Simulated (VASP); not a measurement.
Input of a VASP 6.6.1 run:

INCAR

```
SYSTEM = CdSe
ALGO = Normal
DIPOL = 0.5 0.5 0.500
EDIFF = 1E-6
ENCUT = 400
GGA = PE
GGA_COMPAT = .False.
IDIPOL = 3
ISIF = 2
ISMEAR = 0
LASPH = .True.
LCHARG = .True.
LDIPOL = .True.
LORBIT = 11
LORBMOM = .True.
LREAL = .False.
LSORBIT = .True.
LUSENCCL = .False.
LVACPOTAV = .True.
LVHAR = .True.
LWAVE = .False.
MAGMOM = 0 0 0 0 0 0 0 0 0 0 0 0 0 0 0 0 0 0 0 0 0 0 0 0 0 0 0 0 0 0 0 0 0 0 0 0 0 0 0 0 0 0 0 0 0 0 0 0 0 0 0 0 0 0
NBANDS = 190
NELM = 200
NELMDL = -8
PREC = Accurate
SIGMA = 0.03
```

The input KPOINTS:

```
k-points
0
Gamma
  6 4 1
  0 0 0
```

Contents of POSCAR:

```
CdSe
1.0
    4.3815181346      0.0000000000      0.0000000000
    0.0000000000      6.1964023198      0.0000000000
    0.0000000000      0.0000000000     31.5260668499
Cd Se
9 9
Direct
    0.0000000000      0.0599166586      0.2386613837
    0.5000000000      0.4870927102      0.2877510005
    0.0000000000     -0.0081036085      0.3625731107
    0.5000000000      0.4888531325      0.4299037653
    0.0000000000     -0.0081864445      0.5000003348
    0.5000000000      0.4888525045      0.5700969296
    0.0000000000     -0.0081046946      0.6374273930
    0.5000000000      0.4870933692      0.7122498755
    0.0000000000      0.0599154611      0.7613395057
    0.5000000000      0.2593608839      0.2163451093
    0.0000000000      0.7383293554      0.2929577718
    0.5000000000      0.2436341276      0.3598502583
    0.0000000000      0.7392517069      0.4310235070
    0.5000000000      0.2415196386      0.5000003273
    0.0000000000      0.7392506406      0.5689769764
    0.5000000000      0.2436341565      0.6401509332
    0.0000000000      0.7383297636      0.7070426769
    0.5000000000      0.2593606385      0.7836555850
```

Potentials or basis: VASP PAW PBE potentials, release 64 (Cd, Se).

The run is started by

```bash
$ cat potpaw_PBE.64/Cd/POTCAR potpaw_PBE.64/Se/POTCAR > POTCAR
$ mpirun -np 1 vasp_ncl > vasp.out
```

Question: Predict the largest force.

Answer: 0.041 eV/Å.

Question: Predict the net moment.

Answer: 0.00 μB per cell.

Moments on the atoms (μB; x, y, z):
```
Cd  0.00 0.00 0.00
Cd  0.00 0.00 0.00
Cd  0.00 0.00 0.00
Cd  0.00 0.00 0.00
Cd  0.00 0.00 0.00
Cd  0.00 0.00 0.00
Cd  0.00 0.00 0.00
Cd  0.00 0.00 0.00
Cd  0.00 0.00 0.00
Se  0.00 0.00 0.00
Se  0.00 0.00 0.00
Se  0.00 0.00 0.00
Se  0.00 0.00 0.00
Se  0.00 0.00 0.00
Se  0.00 0.00 0.00
Se  0.00 0.00 0.00
Se  0.00 0.00 0.00
Se  0.00 0.00 0.00
```

The PBE single point with spin-orbit coupling behind this (18 atoms in its input) took 15 min of wall time on one NVIDIA H100 GPU, with one MPI rank of AMD EPYC 7R13 (Zen 3). The host and GPU were shared with other jobs, which can slow a run.
